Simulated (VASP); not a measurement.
The system is MgS.

```xyz
2
Lattice="0.0000 2.6015 2.6015 2.6015 0.0000 2.6015 2.6015 2.6015 0.0000" Properties=species:S:1:pos:R:3 pbc="T T T"
Mg    0.0000    0.0000    0.0000
S     2.6015    2.6015    2.6015
```

Base run:

```yaml
Program: VASP 6.6.1
Functional: PBE
Potentials_or_basis: VASP PAW PBE potentials, release 64 (Mg, S)
Cutoff: 600 eV
k_mesh: 6 × 6 × 6
Occupations: gaussian, width 0.01 eV
Spin: no spin polarisation
```

Its results: band gap on the k mesh 2.77 eV, indirect (least direct gap 3.71 eV); pressure 0.9 GPa.

The run is repeated on the same cell with these changes: functional from PBE to r2SCAN; cutoff from 600 eV to 660 eV. What comes out?

Band gap on the k mesh 3.43 eV, indirect (least direct gap 4.62 eV); pressure -0.4 GPa.

r2SCAN gives the wider gap, since meta-GGAs in the generalised Kohn-Sham scheme recover part of the derivative discontinuity.

Caveats: the PAW data sets were made with another functional, which shifts forces and pressure a little (some runs).

A k mesh can miss the band edges.

Wall times with 2 atoms in the input: PBE single point, 18 s; r2SCAN single point, 85 s. They ran on one MPI rank of Intel Xeon 8259CL. Launch command: `mpirun -np 1 vasp_std > vasp.out`. This isn't a like-for-like benchmark. The hosts were shared, so the times are rough.
